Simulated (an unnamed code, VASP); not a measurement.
## Mn2B2S: VASP beside the unnamed code

```
CELL_PARAMETERS angstrom
3.40258 0.00000 0.00000
-1.70129 2.94672 0.00000
0.00000 0.00000 6.08119
ATOMIC_POSITIONS crystal
Mn 0.33333 0.66667 0.61665
Mn 0.66667 0.33333 0.38335
B 0.66667 0.33333 0.71801
B 0.33333 0.66667 0.28199
S 0.00000 0.00000 0.00000
```

Change from the starting cell: species swapped into the CaMn2P2 type (P-3m1, No. 164).

Alike in both runs: task single point; functional PBE; k mesh 6 × 6 × 4; occupations gaussian, width 0.1 eV; collinear spin.

```csv
,VASP,unnamed code
version,VASP 6.6.1,unnamed code
potentials or method,"VASP PAW PBE potentials, release 64 (Mn_pv, B, S)","scalar-relativistic, plane waves, PAW"
plane-wave cutoff (eV),520,420
valence electrons in the cell,38,42
```

```tsv
	VASP	unnamed code	unnamed code less VASP
gap on the k mesh at the Fermi level (eV)	none	none	-
pressure (GPa)	-8.8	-8.9	-0.09
traceless stress, the component that is largest in VASP (GPa)	-7.40	-7.47	-0.070
rms of the force components (eV/Å)	0.739	0.733	-0.0062
net moment per atom (μB)	0.31	0.31	-0.004
size of the moment on the site where the two differ most (μB)	0.87	0.78	-0.084
```

Site moments also hang on the region over which each program counts them. Atom by atom the forces differ by 0.011 eV/Å (rms over components). A gap of «none» marks a metal or a gap that the smearing closes. VASP's potentials hold 38 valence electrons a cell and the unnamed code's 42, so a difference there can come from the potentials and not from the codes.

How long it took:

|  | VASP | unnamed code |
| --- | --- | --- |
| wall time | not given | 9.2 s |
| run on | 1 core | 1 thread |
| processor | virtual AMD Turin | AMD EPYC 7R43 (Zen 3) |
| launch command | `mpirun -np 1 vasp_std > vasp.out` | `dft run input.yaml --threads 1 --pin off --max-ram 2560MiB --backend cpu --events-out ev --progress --plain --runs-dir out` |

Each run was timed once on a shared host, so it is rough. A time includes anything else that the run computed. The unnamed code was a development build. These times show the scale of the cost.
